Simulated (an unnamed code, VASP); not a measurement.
Al in VASP and in the unnamed code

```
Al
1.0
     8.10000    0.00000    0.00000
     0.00000    8.10000    0.00000
     0.00000    0.00000    8.10000
Al
33
Direct
  0.49994 0.01508 0.99995
  0.75212 0.25029 0.00026
  0.74646 0.99665 0.25353
  0.99969 0.00243 0.00025
  0.24756 0.25028 0.00025
  0.49992 0.48538 0.99995
  0.76459 0.75008 0.99995
  0.25296 0.99703 0.25313
  0.49992 0.24993 0.23536
  0.74609 0.50391 0.25390
  0.49955 0.05829 0.50035
  0.76459 0.24993 0.50008
  0.74677 0.99694 0.74694
  0.99968 0.49787 0.00025
  0.23490 0.75005 0.99995
  0.99968 0.25028 0.24786
  0.25330 0.50349 0.25348
  0.49955 0.75041 0.19065
  0.00009 0.01508 0.50005
  0.23490 0.24993 0.50005
  0.49954 0.44056 0.50036
  0.80952 0.75041 0.50036
  0.25269 0.99731 0.74730
  0.49994 0.24993 0.76505
  0.74641 0.50358 0.74660
  0.00008 0.75007 0.23536
  0.00008 0.48538 0.50007
  0.19179 0.75040 0.50035
  0.99969 0.25028 0.75241
  0.25301 0.50318 0.74698
  0.49955 0.75040 0.80838
  0.00009 0.75006 0.76506
  0.50093 0.74919 0.49931
```

Alike in both runs: functional PBE; k mesh 2 × 2 × 2; occupations gaussian, width 0.05 eV; no spin polarisation.

The unnamed code relaxed the structure, and its values are those at the end. VASP's run is a single point on that final structure, the one shown.

|  | VASP | unnamed code |
| --- | --- | --- |
| version | VASP 6.6.1 | unnamed code |
| potentials or method | VASP PAW PBE potentials, release 64 (Al) | scalar-relativistic, plane waves, PAW |
| plane-wave cutoff (eV) | 520 | 420 |
| valence electrons in the cell | 99 | 99 |

The unnamed code gave:

```
rms of the force components (eV/Å) : 0.006
```

Which values does VASP return?

rms of the force components (eV/Å): 0.004.

The k mesh is coarse, so the values compare programs but aren't converged.

Time and hardware:

- unnamed code: 65 s of wall time on 2 threads of an Arm Neoverse V1, started by `dft run input.yaml --threads 2 --pin off --max-ram 5120MiB --backend cpu --events-out ev --progress --plain --runs-dir out`.

Each run was timed once on a shared host, so it is rough. The unnamed code's time covers its whole relaxation, of 7 steps. The unnamed code was a development build.
